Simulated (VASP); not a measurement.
# TlNi2S (R-3m) in VASP: single point with r2SCAN

Aim: the single point of TlNi2S with r2SCAN.

Everything below comes from runs of VASP 6.6.1. Logs are shortened: lines on timing, memory, paths and dates and some standing lists are left out, and cuts for length are marked.

## (1) The cell of the first run

Symmetry: R-3m, No. 166, trigonal system. Conventional cell: a = 5.758 Å, b = 5.758 Å, c = 14.842 Å, α = 90.00°, β = 90.00°, γ = 120.00°. Ni (site symmetry 2/m) has 2 S at 1.81 Å within 2.4 Å. Within 2.3 Å of Ni (site symmetry -3m) lie 2 S at 1.77 Å. Tl (site symmetry 3m) has 12 Ni at 3.39 to 3.54 Å and 10 S at 3.51 to 4.18 Å and 4 Tl at 3.57 to 3.65 Å within 4.5 Å. Within 2.3 Å of S (site symmetry 3m) lie 4 Ni at 1.77 to 1.81 Å.

## (2) Single point, r2SCAN

The input, POSCAR:

```
TlNi2S
1.0
    2.8788719600      4.9863488100      0.0000000000
   -2.8788719600      4.9863488100      0.0000000000
   -2.8788719600      1.6621122900      4.9474298900
Ni Tl S
4 2 2
Direct
    0.5000000000      0.5000000000      0.0000000000
    0.0000000000      0.5000000000      0.0000000000
    0.5000000000      0.0000000000      0.0000000000
    0.5000000000      0.0000000000      0.5000000000
    0.1230000000      0.7540000000      0.3690000000
    0.8770000000      0.2460000000      0.6310000000
    0.3810000000      0.2380000000      0.1430000000
    0.6190000000      0.7620000000      0.8570000000
```

The input, INCAR.step1:

```
  PREC = Accurate
  ENCUT = 520
  ISMEAR = -5
  SIGMA = 0.1
  LREAL = False
  LASPH = True
  NELM = 100
  NBANDS = 49
  GGA = PE
  ALGO = Normal
  EDIFF = 1E-4
  LWAVE = True
  LCHARG = False
```

The input, INCAR.step2:

```
  PREC = Accurate
  ENCUT = 520
  EDIFF = 1E-6
  ISMEAR = -5
  SIGMA = 0.1
  LREAL = False
  LASPH = True
  NELM = 100
  ALGO = Normal
  ISIF = 2
  LWAVE = False
  LCHARG = False
  METAGGA = R2SCAN
  LMIXTAU = True
  NBANDS = 49
  ISTART = 1
```

The input, KPOINTS:

```
regular mesh
0
Gamma
  5 5 5
```

Potentials or basis: VASP PAW PBE potentials, release 64 (Ni, Tl_d, S).

The run is started by

```
> cat potpaw_PBE.64/Ni/POTCAR potpaw_PBE.64/Tl_d/POTCAR potpaw_PBE.64/S/POTCAR > POTCAR
> cp INCAR.step1 INCAR
> mpirun -np 1 vasp_std > vasp.out
> cp INCAR.step2 INCAR
> mpirun -np 1 vasp_std > vasp.out
```

OUTCAR:

```text
PREC = Accurate
   ENCUT = 520
   EDIFF = 1E-6
   ISMEAR = -5
   LREAL = False
   LASPH = True
   NELM = 100
   ISIF = 2
   METAGGA = R2SCAN
   ISTART = 1

 ion  position               nearest neighbor table
   1  0.500  0.500  0.000-   7 1.81   8 1.81   2 2.88   3 2.88   3 2.88   2 2.88   4 2.98   4 2.98
                             6 3.41   5 3.41   6 3.41   5 3.41   6 3.54   5 3.54
   2  0.000  0.500  0.000-   7 1.81   8 1.81   1 2.88   1 2.88   3 2.88   3 2.88   4 2.98   4 2.98
                             6 3.41   5 3.41   5 3.41   6 3.41   6 3.54   5 3.54
   3  0.500  0.000  0.000-   7 1.81   8 1.81   1 2.88   1 2.88   2 2.88   2 2.88   4 2.98   4 2.98
                             5 3.41   6 3.41   6 3.41   5 3.41   5 3.54   6 3.54
   4  0.500  0.000  0.500-   7 1.77   8 1.77   3 2.98   3 2.98   2 2.98   2 2.98   1 2.98   1 2.98
                             6 3.39   5 3.39   5 3.39   6 3.39   6 3.39   5 3.39
   5  0.123  0.754  0.369-   4 3.39   4 3.39   4 3.39   3 3.41   2 3.41   2 3.41   3 3.41   1 3.41
                             1 3.41   1 3.54   2 3.54   3 3.54   6 3.57   6 3.57   6 3.57   6 3.65
   6  0.877  0.246  0.631-   4 3.39   4 3.39   4 3.39   2 3.41   3 3.41   2 3.41   3 3.41   1 3.41
                             1 3.41   1 3.54   2 3.54   3 3.54   5 3.57   5 3.57   5 3.57   5 3.65
   7  0.381  0.238  0.143-   4 1.77   1 1.81   3 1.81   2 1.81
   8  0.619  0.762  0.857-   4 1.77   1 1.81   3 1.81   2 1.81

  LATTYP: Found a trigonal (rhomboedric) cell.
 ALAT       =     5.9605019540
 COS(alpha) =     0.5334383633

  Lattice vectors:

 A1 = (   2.8788719600,   1.6621122900,   4.9474298900)
 A2 = (  -2.8788719600,   1.6621122900,   4.9474298900)
 A3 = (   0.0000000000,  -3.3242365200,   4.9474298900)

Analysis of symmetry for initial positions (statically):
=====================================================================
 Subroutine PRICEL returns:
 Original cell was already a primitive cell.

 Routine SETGRP: Setting up the symmetry group for a
 trigonal (rhombohedral) supercell.

 Subroutine GETGRP returns: Found 12 space group operations
 (whereof 12 operations were pure point group operations)
 out of a pool of 12 trial point group operations.

The static configuration has the point symmetry D_3d.

Analysis of symmetry for dynamics (positions and initial velocities):
=====================================================================
 Subroutine PRICEL returns:
 Original cell was already a primitive cell.
[... 121 lines left out ...]
   NFREE  =      0    steps in history (QN), initial steepest desc. (CG)
   ISIF   =      2    stress and relaxation
   ISYM   =      2    0-nonsym 1-usesym 2-fastsym
   POTIM  = 0.5000    time-step for ionic-motion
   TEBEG  =    0.0;   TEEND  =   0.0 temperature during run
   PSTRESS=    0.0 pullay stress
   NELECT =      78.0000    total number of electrons
   NUPDOWN=      -1.0000    fix difference up-down
   EMIN   =  10.00;   EMAX   =-10.00  energy-range for DOS
   EFERMI =   0.00;   METHOD = LEGACY
   ISMEAR =    -5;   SIGMA  =   0.10  broadening in eV -4-tet -1-fermi 0-gaus
   EFERMI_NEDOS =   21; number of points for ismear=-14 and -15
   IALGO  =     38    algorithm
   IMIX   =      4    mixing-type and parameters
     AMIX     =   0.40;   BMIX     =  1.00
     AMIX_MAG =   1.60;   BMIX_MAG =  1.00
  volume/ion in A,a.u.               =      17.76       119.82
  Fermi-wavevector in a.u.,A,eV,Ry     =   1.340607  2.533380 24.452760  1.797227
  Thomas-Fermi vector in A             =   2.468906
   LORBIT       =      0    0 simple, 1 ext, 2 COOP (PROOUT), +10 PAW based schemes
   METAGGA = R2SCAN    functional components
   LHFCALC =     F    Hartree Fock is set to
   AEXX    =    0.0000 exact exchange contribution
   IVDW    =     0    specifies the selected vdW correction
   LEPSILON=     F    determine dielectric tensor
   LRPA    =     F    only Hartree local field effects (RPA)
 non-spin polarized calculation
 Fermi weights with tetrahedron method with Bloechl corrections
  energy-cutoff  :      520.00
  volume of cell :      142.04
 maximum number of plane-waves:      3840
 NGX is ok and might be reduce to    48

 number of electron      77.9999977 magnetization

 Free energy of the ion-electron system (eV)
  ---------------------------------------------------
  ext. energy  EPLUGINS =         0.00000000
  ---------------------------------------------------
  free energy    TOTEN  =      -161.96682079 eV

  energy without entropy =     -161.96682079  energy(sigma->0) =     -161.96682079

 E-fermi :   6.8476     XC(G=0): -11.3617

 val. band max:        6.8940766788   @ k =   0.0000   0.0000   0.0000
 cond. band min:       6.8359991161   @ k =  -0.4000   0.2000  -0.0000
 fundamental gap:     -0.0580775627
 Fermi energy:         6.8476037158

 k-point     1 :       0.0000    0.0000    0.0000
  band No.  band energies     occupation
      1     -10.5956      2.00000
      2      -8.2260      2.00000
      3      -4.9589      2.00000
      4      -4.9589      2.00000
      5      -4.9132      2.00000
      6      -4.9132      2.00000
[... 977 lines left out ...]
     48      13.2402      0.00000
     49      13.3833      0.00000

------------------------ aborting loop because EDIFF is reached ----------------------------------------

  FORCE on cell =-STRESS in cart. coord.  units (eV):
  Direction    XX          YY          ZZ          XY          YZ          ZX
  --------------------------------------------------------------------------------------
  -------------------------------------------------------------------------------------
  Total       34.1793729     34.1793223     47.1188028      0.0000000     -0.0000379      0.0000000
  in kB      385.5316379    385.5310668    531.4839826      0.0000000     -0.0004276      0.0000000
  external PRESSURE =     434.1822291 kB  Pullay stress =       0.0000000 kB

 VOLUME and BASIS-vectors are now :
 -----------------------------------------------------------------------------
  energy-cutoff  :      520.00
  volume of cell :      142.04
      direct lattice vectors                 reciprocal lattice vectors
     2.878871960  4.986348810  0.000000000     0.173679138  0.100273771  0.067375130
    -2.878871960  4.986348810  0.000000000    -0.173679138  0.100273771 -0.134750018
    -2.878871960  1.662112290  4.947429890     0.000000000  0.000000000  0.202125148

 POSITION                                       TOTAL-FORCE (eV/Angst)
 -----------------------------------------------------------------------------------
      0.00000      4.98635      0.00000         0.000000      0.000000      0.000000
     -1.43944      2.49317      0.00000         0.000000     -0.000000      0.000000
      1.43944      2.49317      0.00000         0.000000      0.000000      0.000000
      0.00000      3.32423      2.47371         0.000000      0.000000      0.000000
     -2.87887      4.98635      1.82560        -0.000000     -0.000000      0.051993
      0.00000      6.64846      3.12183         0.000000      0.000000     -0.051993
      0.00000      3.32423      0.70748         0.000000      0.000000     -0.333323
     -2.87887      8.31058      4.23995        -0.000000     -0.000000      0.333323
 -----------------------------------------------------------------------------------
    total drift:                               -0.000000      0.000000      0.000000

  FREE ENERGIE OF THE ION-ELECTRON SYSTEM (eV)
  ---------------------------------------------------
  free  energy   TOTEN  =      -161.9668207917 eV

  energy  without entropy=     -161.9668207917  energy(sigma->0) =     -161.96682079
```

Wall time 6.5 min (1 thread of AMD EPYC 9R45 (Zen 5), shared host); peak memory 0.4 GiB.

Results:

```yaml
Free_energy: -161.9668 eV
Pressure: 43.4 GPa
Largest_force: 0.333 eV/Å
Band_gap_on_the_k_mesh: zero (bands 39 and 40 overlap by 0.67 eV)
```

Forces on the atoms (eV/Å):
```
Ni   0.000  0.000  0.000
Ni   0.000  0.000  0.000
Ni   0.000  0.000  0.000
Ni   0.000  0.000  0.000
Tl   0.000  0.000  0.052
Tl   0.000  0.000 -0.052
S    0.000  0.000 -0.333
S    0.000  0.000  0.333
```

Stress tensor (GPa, compression positive):
```
38.55  0.00  0.00
 0.00 38.55  0.00
 0.00  0.00 53.15
```

Caveat: the stress differs along the axes, from 39 to 53 GPa; the PAW data sets were made with another functional, which shifts forces and pressure a little; spin-orbit coupling is left out, which moves the levels of the heavy elements; the run has no spin polarisation; tetrahedron occupations give inexact forces and stress in metals. Spin polarisation is off, so any magnetic state and its effect on volume and gap are missing.
